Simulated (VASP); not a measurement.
Input of a VASP 6.6.1 run:

File INCAR:

```
SYSTEM = RbLaF2
PREC = Accurate
ENCUT = 600
EDIFF = 1E-6
ISMEAR = 0
SIGMA = 0.005
LREAL = .FALSE.
LASPH = .TRUE.
NELM = 200
ALGO = Normal
ISIF = 2
LWAVE = .FALSE.
LCHARG = .FALSE.
GGA = PE
NBANDS = 25
GGA_COMPAT = .FALSE.
LMAXMIX = 6
```

File KPOINTS:

```
regular mesh
0
G
  6 6 6
  0 0 0
```

File POSCAR:

```
RbLaF2
1.0
    3.8115850000      0.0000000000      0.0000000000
   -1.9057930000      3.3009310000      0.0000000000
    0.0000000000     -2.2006170000      6.6737610000
La Rb F
1 1 2
Direct
    0.5000000000      0.0000000000      0.5000000000
    0.0000000000      0.0000000000      0.0000000000
    0.2200000000      0.4400000000      0.6600000000
    0.7800000000      0.5600000000      0.3400000000
```

Potentials or basis: VASP PAW PBE potentials, release 64 (La, Rb_sv, F).

Launch:

```sh
$ cat potpaw_PBE.64/La/POTCAR potpaw_PBE.64/Rb_sv/POTCAR potpaw_PBE.64/F/POTCAR > POTCAR
$ mpirun -np 1 vasp_std > vasp.out
```

Question: Estimate the largest force.

Answer: 0.485 eV/Å.

Question: What does it give for the band gap on the k mesh?

Answer: Zero (bands 17 and 18 overlap by 0.24 eV).

Forces on the atoms (eV/Å):
```
La   0.000  0.000  0.000
Rb   0.000  0.000  0.000
F    0.000  0.000  0.485
F    0.000  0.000 -0.485
```

Caveat: spin-orbit coupling is left out, which moves the levels of the heavy elements.

Run time: the PBE single point behind this (4 atoms in its input) needed 3.3 min of wall time on one MPI rank of Intel Xeon (Emerald Rapids). The host was shared, so the time is rough.
